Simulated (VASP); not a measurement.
Input of a VASP 6.6.1 run:

The input INCAR:

```
PREC = Accurate ; ENCUT = 520
EDIFF = 1E-6 ; ISMEAR = 0
SIGMA = 0.020999999999999998 ; LREAL = False
LASPH = True ; NELM = 80
ALGO = Normal ; ISIF = 2
LWAVE = False ; LCHARG = False
GGA = PE ; NBANDS = 27
```

Contents of KPOINTS:

```
Automatic mesh
0
Gamma
  8 8 8
```

Contents of POSCAR:

```
InSe
1.0
    2.0000000000      1.1547005384      8.4400000000
   -2.0000000000      1.1547005384      8.4400000000
    0.0000000000     -2.3094010768      8.4400000000
In Se
2 2
Direct
    0.8886000000      0.8886000000      0.8886000000
    0.0000000000      0.0000000000      0.0000000000
    0.1719000000      0.1719000000      0.1719000000
    0.3835000000      0.3835000000      0.3835000000
```

Potentials or basis: VASP PAW PBE potentials, release 64 (In_d, Se).

Launch:

```sh
$ cat potpaw_PBE.64/In_d/POTCAR potpaw_PBE.64/Se/POTCAR > POTCAR
$ mpirun -np 1 vasp_std > vasp.out
```

(1) Estimate the largest force.

(2) Estimate the band gap on the k mesh.

(3) What does it give for the pressure?

## Answers

(1) 0.381 eV/Å.

(2) 0.43 eV.

(3) 2.8 GPa.

Caveat: spin-orbit coupling is left out, which moves the levels of the heavy elements.

The PBE single point behind this (4 atoms in its input) needed 10 min (wall time) on one MPI rank of Intel Xeon 6975P-C (Granite Rapids). The host was shared with other jobs, which can slow a run.
